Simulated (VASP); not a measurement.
# Mn (P6_3/mmc) in VASP: a series of runs, part 2 of 2

VASP 6.6.1. The steps go on from the part before.

## 3. Relaxation of cell and atoms, LDA

This run uses another cell than the first one, of 11.75 Å³/atom, 1.044 times its volume.

File INCAR:

```
SYSTEM = Mn
  PREC = Accurate
  ENCUT = 600
  EDIFF = 1E-6
  ISMEAR = -1
  SIGMA = 0.1
  LREAL = .False.
  LASPH = .True.
  NELM = 100
  ALGO = Normal
  ISIF = 3
  LWAVE = .False.
  LCHARG = .False.
  GGA = CA
  IBRION = 2
  NSW = 80
  EDIFFG = -0.01
```

File KPOINTS:

```
Automatic mesh
0
Gamma
  14 14 8
  0 0 0
```

File POSCAR:

```
Mn
1.0
    2.5517868831      0.0000000000      0.0000000000
   -1.2758934415      2.2099122658      0.0000000000
    0.0000000000      0.0000000000      4.1670679801
Mn
2
Direct
    0.3333333333      0.6666666667      0.2500000000
    0.6666666667      0.3333333333      0.7500000000
```

Potentials or basis: VASP PAW LDA potentials, release 64 (Mn_pv).

The run is started by

```console
$ cat potpaw_LDA.64/Mn_pv/POTCAR > POTCAR
$ mpirun -np 1 vasp_std > vasp.out
```

OUTCAR:

```text
SYSTEM = Mn
   PREC = Accurate
   ENCUT = 600
   EDIFF = 1E-6
   ISMEAR = -1
   LREAL = .False.
   LASPH = .True.
   NELM = 100
   ISIF = 3
   GGA = CA
   IBRION = 2
   NSW = 80
   EDIFFG = -0.01

 ion  position               nearest neighbor table
   1  0.333  0.667  0.250-   2 2.55   2 2.55   2 2.55   2 2.55   2 2.55   2 2.55
   2  0.667  0.333  0.750-   1 2.55   1 2.55   1 2.55   1 2.55   1 2.55   1 2.55

  LATTYP: Found a hexagonal cell.
 ALAT       =     2.5517868831
 C/A-ratio  =     1.6330000000

  Lattice vectors:

 A1 = (   2.5517868831,   0.0000000000,   0.0000000000)
 A2 = (  -1.2758934415,   2.2099122658,   0.0000000000)
 A3 = (   0.0000000000,   0.0000000000,   4.1670679801)

Analysis of symmetry for initial positions (statically):
=====================================================================
 Subroutine PRICEL returns:
 Original cell was already a primitive cell.

 Routine SETGRP: Setting up the symmetry group for a
 hexagonal supercell.

 Subroutine GETGRP returns: Found 24 space group operations
 (whereof 12 operations were pure point group operations)
 out of a pool of 24 trial point group operations.

The static configuration has the point symmetry D_3d.
 The point group associated with its full space group is D_6h.

Analysis of symmetry for dynamics (positions and initial velocities):
=====================================================================
 Subroutine PRICEL returns:
 Original cell was already a primitive cell.

[... 144 lines left out ...]
   NGX = 11   NGY = 11   NGZ = 17

--------------------------------------- Ionic step        1  -------------------------------------------

 number of electron      25.9999991 magnetization

 Free energy of the ion-electron system (eV)
  ---------------------------------------------------
  ext. energy  EPLUGINS =         0.00000000
  ---------------------------------------------------
  free energy    TOTEN  =       -19.90546931 eV

  energy without entropy =      -19.79808208  energy(sigma->0) =      -19.85177570

 E-fermi :   8.9524     XC(G=0): -13.8310

 val. band max:        8.9498977466   @ k =   0.3571   0.2143   0.3750
 cond. band min:       8.9529390342   @ k =   0.3571   0.0714   0.2500
 fundamental gap:      0.0030412876
 Fermi energy:         8.9524101044

 k-point     1 :       0.0000    0.0000    0.0000
  band No.  band energies     occupation
      1     -38.7798      2.00000
      2     -38.2717      2.00000
      3     -38.2717      2.00000
      4     -38.1968      2.00000
      5     -38.1938      2.00000
      6     -38.1938      2.00000
[... 650 lines left out ...]
--------------------------------------- Ionic step        6  -------------------------------------------

 number of electron      25.9999987 magnetization

 Free energy of the ion-electron system (eV)
  ---------------------------------------------------
  ext. energy  EPLUGINS =         0.00000000
  ---------------------------------------------------
  free energy    TOTEN  =       -20.34864779 eV

  energy without entropy =      -20.26268359  energy(sigma->0) =      -20.30566569

 E-fermi :  11.1310     XC(G=0): -14.7767

 val. band max:       11.1296979677   @ k =   0.2857   0.2857   0.5000
 cond. band min:      11.1403779330   @ k =   0.1429   0.0000   0.1250
 fundamental gap:      0.0106799653
 Fermi energy:        11.1310455564

 k-point     1 :       0.0000    0.0000    0.0000
  band No.  band energies     occupation
      1     -36.8515      2.00000
      2     -36.0128      2.00000
      3     -36.0128      2.00000
      4     -35.8787      2.00000
      5     -35.8787      2.00000
      6     -35.8535      2.00000
[... 500 lines left out ...]
  FREE ENERGIE OF THE ION-ELECTRON SYSTEM (eV)
  ---------------------------------------------------
  free  energy   TOTEN  =       -20.3486477935 eV

  energy  without entropy=      -20.2626835851  energy(sigma->0) =      -20.30566569

 reached required accuracy - stopping structural energy minimisation
```

Wall time 1.8 min (1 thread of AMD EPYC 9R45 (Zen 5), shared host); peak memory 0.14 GiB.

Results:

- Free energy: -20.3486 eV
- Relaxed volume: 10.06 Å³/atom
- Relaxed cell: a = 2.434 Å, b = 2.434 Å, c = 3.922 Å, α = 90.00°, β = 90.00°, γ = 120.00°
- Space group after relaxing (to 0.05 Å): P6_3/mmc (No. 194)
- Energy gained by relaxing: 221.6 meV/atom
- Ionic steps: 6
- Pressure after relaxing: 0.0 GPa
- Band gap on the k mesh: zero (band 13 reaches 12.24 eV, above the bottom of band 14 at 9.97 eV)

Step by step:
| step | energy change (eV) | largest force (eV/Å) | pressure (GPa) | volume (Å³) |
| --- | --- | --- | --- | --- |
| 1 | 0.0000 | 0.0000 | -36.29 | 23.50 |
| 2 | 1.2538 | 0.0000 | 149.74 | 15.56 |
| 3 | -0.4390 | 0.0000 | -4.07 | 20.37 |
| 4 | -0.4419 | 0.0000 | -1.09 | 20.19 |
| 5 | -0.4421 | 0.0000 | 0.16 | 20.12 |
| 6 | -0.4432 | 0.0000 | 0.03 | 20.12 |

Final structure:
```
Mn
1.0
     2.43372    0.00000    0.00000
    -1.21686    2.10766    0.00000
     0.00000    0.00000    3.92240
Mn
2
Cartesian
  0.0000 1.4051 0.9806
  1.2169 0.7026 2.9418
```

Levels at points of the mesh, in eV from the Fermi level:
| k point | band 11 | band 12 | band 13 | band 14 | band 15 | band 16 |
| --- | --- | --- | --- | --- | --- | --- |
| (0.00, 0.00, 0.00) | -1.04 | -0.54 | -0.54 | 0.01 | 0.01 | 1.00 |
| (0.50, 0.00, 0.00) | -1.32 | -0.99 | -0.43 | 1.98 | 2.18 | 2.23 |
| (0.00, 0.00, 0.50) | -1.16 | -1.16 | -1.16 | -1.16 | 1.30 | 1.30 |
| (0.50, 0.00, 0.50) | 0.18 | 0.18 | 0.99 | 0.99 | 2.13 | 2.13 |

Caveat: the run has no spin polarisation.

## 4. Single point, LDA, collinear spin, antiferromagnetic start

This run uses another cell than the first one, of 10.04 Å³/atom, 0.892 times its volume.

File INCAR:

```
ALGO     = Normal         # electronic algorithm
EDIFF    = 1E-6           # SCF threshold, eV
ENCUT    = 520            # plane-wave cutoff, eV
ISIF     = 2              # what is computed and relaxed
ISMEAR   = -1             # smearing method
ISPIN    = 2              # spin polarisation
LASPH    = T              # aspherical terms in the spheres
LCHARG   = F              # write CHGCAR
LMAXMIX  = 4              # l up to which the mixer works
LORBIT   = 11             # projections on sites
LREAL    = F              # projectors in reciprocal space
LWAVE    = F              # write WAVECAR
MAGMOM   = 3 -3           # initial moments
NBANDS   = 24             # bands
NELM     = 150            # most SCF steps
PREC     = Accurate       # precision mode
SIGMA    = 0.05           # smearing width, eV
```

File KPOINTS:

```
k-points
0
Gamma
  14 14 8
```

File POSCAR:

```
Mn
1.0
    2.4305378580      0.0000000000      0.0000000000
   -1.2152689290      2.1049075299      0.0000000000
    0.0000000000      0.0000000000      3.9248165455
Mn
2
Direct
    0.3333333333      0.6666666667      0.2500000000
    0.6666666667      0.3333333333      0.7500000000
```

The run is started by

```console
$ cat potpaw_LDA.64/Mn_pv/POTCAR > POTCAR
$ mpirun -np 1 vasp_std > vasp.out
```

Wall time 66 s (1 thread of Intel Xeon Platinum 8488C (Sapphire Rapids), shared host); peak memory 0.18 GiB.

It converged, with:

- Free energy: -20.3138 eV
- Pressure: 0.5 GPa
- Band gap on the k mesh: zero (filled and empty bands overlap)
- Net moment: 0.00 μB per cell
- Valence electrons inside the program's atomic spheres: Mn 12.14

Stress tensor (GPa, compression positive):
```
0.55 0.00 0.00
0.00 0.55 0.00
0.00 0.00 0.41
```

Levels at points of the mesh, in eV from the Fermi level:
Spin up:
```csv
k point,band 9,band 10,band 11,band 12,band 13,band 14,band 15,band 16,band 17,band 18
"(0.00, 0.00, 0.00)",-1.06,-1.06,-1.05,-0.53,-0.53,0.03,0.03,0.99,1.78,1.78
"(0.50, 0.00, 0.00)",-4.02,-1.32,-1.30,-0.99,-0.43,2.01,2.18,2.25,3.97,6.23
"(0.00, 0.00, 0.50)",-1.64,-1.64,-1.15,-1.15,-1.15,-1.15,1.31,1.31,1.31,1.31
"(0.50, 0.00, 0.50)",-2.89,-2.89,0.19,0.20,1.00,1.00,2.15,2.15,3.53,3.53
```
Spin down:
```csv
k point,band 11,band 12,band 13,band 14,band 15,band 16
"(0.00, 0.00, 0.00)",-1.05,-0.53,-0.53,0.03,0.03,0.99
"(0.50, 0.00, 0.00)",-1.30,-0.99,-0.43,2.01,2.18,2.25
"(0.00, 0.00, 0.50)",-1.15,-1.15,-1.15,-1.15,1.31,1.31
"(0.50, 0.00, 0.50)",0.19,0.20,1.00,1.00,2.15,2.15
```

Caveat: the starting moments collapsed, and a magnetic state may lie lower.
